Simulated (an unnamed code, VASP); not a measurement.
# YMn3 in VASP and in the unnamed code

File INCAR:

```
  PREC = Accurate
  ENCUT = 520
  EDIFF = 1E-7
  ISMEAR = 0
  SIGMA = 0.05
  LREAL = False
  LASPH = True
  NELM = 150
  ALGO = Fast
  ISIF = 2
  LWAVE = False
  LCHARG = False
  ISPIN = 2
  MAGMOM = 0 3.67 3.67 3.67
  LORBIT = 11
  LMAXMIX = 4
  GGA = PE
  NBANDS = 37
```

Contents of KPOINTS:

```
Automatic mesh
0
Gamma
  8 8 8
```

POSCAR

```
YMn3
1.0
    4.1609576780      0.0000000000      0.0000000000
    0.0000000000      4.1609576780      0.0000000000
    0.0000000000      0.0000000000      4.1609576780
Y Mn
1 3
Direct
    0.0000000000      0.0000000000      0.0000000000
    0.0000000000      0.5000000000      0.5000000000
    0.5000000000      0.5000000000      0.0000000000
    0.5000000000      0.0000000000      0.5000000000
```

Input for the unnamed code:

```yaml
crystal:
  lattice:
    - [4.160957678, 0.0, 0.0]
    - [0.0, 4.160957678, 0.0]
    - [0.0, 0.0, 4.160957678]
  atoms:
    - { symbol: "Y", position: [0.0, 0.0, 0.0] }
    - { symbol: Mn, position: [0.0, 0.5, 0.5], spin: 3.67 }
    - { symbol: Mn, position: [0.5, 0.5, 0.0], spin: 3.67 }
    - { symbol: Mn, position: [0.5, 0.0, 0.5], spin: 3.67 }
basis:
  ecutwfc: 420
  ecutrho_ratio: 4
kpoints:
  mp_grid: { grid: [8, 8, 8] }
hamiltonian:
  xc: pbe
scf:
  occupations: { method: gaussian, width: 0.05 }
output:
  forces: true
  stress: true
  eigenvalues: true
  populations: true
  write_density: true
  write_potential: true
  elf: true
  volumetric_format: npy
magnetization:
  spin_polarized: true
```

Alike in both runs: task single point; functional PBE; k mesh 8 × 8 × 8; occupations gaussian, width 0.05 eV; collinear spin.

|  | VASP | unnamed code |
| --- | --- | --- |
| version | VASP 6.6.1 | unnamed code |
| potentials or method | VASP PAW PBE potentials, release 64 (Y_sv, Mn_pv) | scalar-relativistic, plane waves, PAW |
| plane-wave cutoff (eV) | 520 | 420 |
| valence electrons in the cell | 50 | 56 |

VASP gave:

| Property | Result |
| --- | --- |
| gap on the k mesh at the Fermi level (eV) | none |
| pressure (GPa) | -3.1 |
| net moment per atom (μB) | 2.47 |
| size of the moment on the site where the two differ most (μB) | 0.27 |

Question: Which values does the unnamed code return?

Answer: gap on the k mesh at the Fermi level (eV): none; pressure (GPa): -3.1; net moment per atom (μB): 2.47; size of the moment on the site where the two differ most (μB): 0.19.

Site moments also hang on the region over which each program counts them. A gap of «none» marks a metal or a gap that the smearing closes. VASP's potentials hold 50 valence electrons a cell and the unnamed code's 56, so a difference there can come from the potentials and not from the codes.

How long it took:

|  | VASP | unnamed code |
| --- | --- | --- |
| wall time | not given | 20 s |
| run on | 1 core | 2 threads |
| processor | AMD EPYC 9R45 (Zen 5) | Arm Neoverse N1 |
| launch command | `mpirun -np 1 vasp_std > vasp.out` | `dft run input.yaml --threads 2 --pin off --max-ram 2662MiB --backend cpu --events-out ev --progress --plain --runs-dir out` |

Each run was timed once on a host shared with other jobs, which can slow it. A time includes anything else that the run computed. The unnamed code was a development build.
